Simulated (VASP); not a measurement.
Input of a VASP 6.6.1 run:

The input POSCAR:

```
Li3Be2Si2O8
1.0
    4.7425320000      0.0117070000     -0.0559560000
    0.0123830000      5.0502730000     -0.1088070000
   -0.1090730000     -0.1348310000      6.2403160000
Li Be Si O
3 2 2 8
Direct
    0.0048900000      0.1409500000      0.5620720000
    0.5030270000      0.3226610000      0.7340390000
    0.9736970000      0.6560520000      0.2436660000
    0.5128880000      0.3324430000      0.2400280000
    0.0188250000      0.6658320000      0.7572760000
    0.9866120000      0.1686760000      0.9884570000
    0.5359500000      0.8123100000      0.5241990000
    0.3263060000      0.1818780000      0.0672800000
    0.8499850000      0.8212220000      0.5519230000
    0.4192010000      0.1602300000      0.4619800000
    0.9002960000      0.8418540000      0.9500560000
    0.4262510000      0.6578270000      0.2353900000
    0.9287000000      0.3423430000      0.7311360000
    0.8529380000      0.3586330000      0.2105080000
    0.3408460000      0.6559670000      0.7145550000
```

Contents of INCAR.step1:

```
PREC = Accurate
ENCUT = 520
ISMEAR = -1
SIGMA = 0.1
LREAL = Auto
LASPH = True
NELM = 150
ISPIN = 2
MAGMOM = 0 0 0 -0.01 0 -0.01 -0.01 0.32 0.02 0.27 0.17 0.65 0.07 0.14 0.12
NELECT = 68.0
NBANDS = 52
GGA = PE
ALGO = Normal
EDIFF = 1E-4
LWAVE = True
LCHARG = False
```

INCAR.step2

```
PREC = Accurate
ENCUT = 520
EDIFF = 1E-6
ISMEAR = -1
SIGMA = 0.1
LREAL = Auto
LASPH = True
NELM = 150
ALGO = Normal
ISIF = 2
LWAVE = False
LCHARG = False
ISPIN = 2
MAGMOM = 0 0 0 -0.01 0 -0.01 -0.01 0.32 0.02 0.27 0.17 0.65 0.07 0.14 0.12
LORBIT = 11
METAGGA = R2SCAN
LMIXTAU = True
NELECT = 68.0
NBANDS = 52
ISTART = 1
```

Contents of KPOINTS:

```
Automatic mesh
0
Gamma
  4 4 3
  0 0.5 0
```

Potentials or basis: VASP PAW PBE potentials, release 64 (Li_sv, Be, Si, O).

Launch:

```sh
$ cat potpaw_PBE.64/Li_sv/POTCAR potpaw_PBE.64/Be/POTCAR potpaw_PBE.64/Si/POTCAR potpaw_PBE.64/O/POTCAR > POTCAR
$ cp INCAR.step1 INCAR
$ mpirun -np 1 vasp_std > vasp.out
$ cp INCAR.step2 INCAR
$ mpirun -np 1 vasp_std > vasp.out
```

(1) What does it give for the site moments?

(2) Predict the net moment.

(3) What does it give for the largest force?

## Answers

(1) Li -0.00, +0.00; Be -0.02, -0.01; Si -0.02; O +0.33, +0.03, +0.25, +0.18, +0.63, +0.07, +0.14, +0.12 μB.

(2) 2.00 μB per cell.

(3) 8.451 eV/Å.

Caveat: the cell carries a net charge on a neutralising background, which shifts energy and pressure; the PAW data sets were made with another functional, which shifts forces and pressure a little.

The r2SCAN single point behind this (15 atoms in its input) needed 14 min (wall time) on one MPI rank of Intel Xeon 6975P-C (Granite Rapids). The host was shared, so the time is rough.
